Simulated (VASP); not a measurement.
The system is Pb.

```
Pb
1.0
     0.00000    2.47502    2.47502
     2.47502    0.00000    2.47502
     2.47502    2.47502    0.00000
Pb
1
Direct
  0.00000 0.00000 0.00000
```

Base run:

```yaml
Program: VASP 6.6.1
Functional: PBE
Potentials_or_basis: VASP PAW PBE potentials, release 64 (Pb_d)
Cutoff: 500 eV
k_mesh: 8 × 8 × 8
Occupations: fermi-dirac, width 0.05 eV
Spin: no spin polarisation
```

Its results: band gap on the k mesh zero (bands 7 and 8 overlap by 8.79 eV); pressure 2.5 GPa.

Task: The run is repeated on the same cell with these changes: functional from PBE to HF; cutoff from 500 eV to 520 eV; k mesh from 8 × 8 × 8 to 5 × 5 × 5. What comes out?

Result: Band gap on the k mesh zero (bands 7 and 8 overlap by 14.15 eV); pressure 4.8 GPa.

Several settings changed at once.

Caveats: some runs use coarse meshes; spin-orbit coupling is left out, which moves the levels of the heavy elements; the PAW data sets were made with another functional, which shifts forces and pressure a little (at least some runs).

Wall-clock times: PBE single point, 15 s on one MPI rank of Intel Xeon Platinum 8488C (Sapphire Rapids); HF single point, 4 min on one MPI rank of Intel Xeon 6975P-C (Granite Rapids). Launch command: `mpirun -np 1 vasp_std > vasp.out`. Each time covers all that its run computed. The hosts were shared with other jobs, which can slow a run.
